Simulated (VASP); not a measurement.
KF, 4 atoms in the cell. It takes space group P6_3/mmc (No. 194, hexagonal). Conventional cell: a = 4.485 Å, b = 4.485 Å, c = 5.272 Å, α = 90.00°, β = 90.00°, γ = 120.00°. Within 3.4 Å of K (site symmetry -6m2) lie 5 F at 2.59 to 2.64 Å. F (site symmetry -6m2) has 5 K at 2.59 to 2.64 Å within 3.4 Å. 

* Program: VASP 6.6.1
* Task: single point
* Functional: PBE0
* Potentials or basis: VASP PAW PBE potentials, release 64 (K_sv, F)
* Cutoff: 520 eV
* k mesh: 6 × 6 × 4
* Occupations: gaussian, width 0.01 eV
* Spin: no spin polarisation
* Dipole correction: no
* Grid for exact exchange (PRECFOCK): Normal
* Further INCAR settings: ALGO = Normal; EDIFF = 1e-07; NBANDS = 24
* Share of exact exchange: 0.25

Potentials or basis: VASP PAW PBE potentials, release 64 (K_sv, F).

Run with:

```console
$ cat potpaw_PBE.64/K_sv/POTCAR potpaw_PBE.64/F/POTCAR > POTCAR
$ cp INCAR.step1 INCAR
$ mpirun -np 4 vasp_std > vasp.out
$ cp INCAR.step2 INCAR
$ mpirun -np 4 vasp_std > vasp.out
```

Hardware: 4 MPI ranks on Intel(R) Xeon(R) 6975P-C (Granite Rapids), on a shared host.

Q: How long does it take, and how much memory?

A: Run time: 39 min on 4 MPI ranks on Intel(R) Xeon(R) 6975P-C (Granite Rapids), on a shared host, peak memory 0.28 GiB a rank. Counts: k points 21.
